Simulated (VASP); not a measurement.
Runs of VASP 6.6.1 on Zr3Si. The structure is that of space group Pm-3m (No. 221), or close to it. The cells are those of the table. 

```csv
level,potentials or basis,spin,cell,gap on the mesh (eV),pressure (GPa),moment (μB)
LDA,"VASP PAW LDA potentials, release 64 (Zr_sv, Si)",collinear,"a = 4.308 Å, 4 atoms",none,(a),0.00
PBEsol,"VASP PAW PBE potentials, release 64 (Zr_sv, Si)",off,"a = 4.308 Å, 4 atoms",none,-3.9,-
PBE,"VASP PAW PBE potentials, release 64 (Zr_sv, Si)",off,"a = 4.313 Å, 4 atoms",none,-0.3,-
PBE,"VASP PAW PBE potentials, release 64 (Zr_sv, Si)",collinear,"a = 4.308 Å, 4 atoms",none,0.1,0.00
```

Alike in all rows: task single point; k mesh 8 × 8 × 8; cutoff (eV) 500; smearing gaussian 0.05 eV.

**Question.** Fill in the values left out.

**Answer.** (a) -6.6.

Caveats: the cell stands under tension (at least some runs); the PAW data sets were made with another functional, which shifts forces and pressure a little (at least some runs).

A k mesh can miss the band edges, and the runs leave out spin-orbit coupling on Zr.

A gap of «none» marks levels without a gap at the run's occupations.

Wall times with 4 atoms in the input: PBEsol single point, 67 s; PBE single point (2 runs), 52 s to 2.6 min each; LDA single point, 2.3 min. They ran on one MPI rank of Intel Xeon 8481C or virtual AMD Turin. Launch command: `mpirun -np 1 vasp_std > vasp.out`. Each time covers all that its run computed. The hosts were shared with other jobs, which can slow a run.
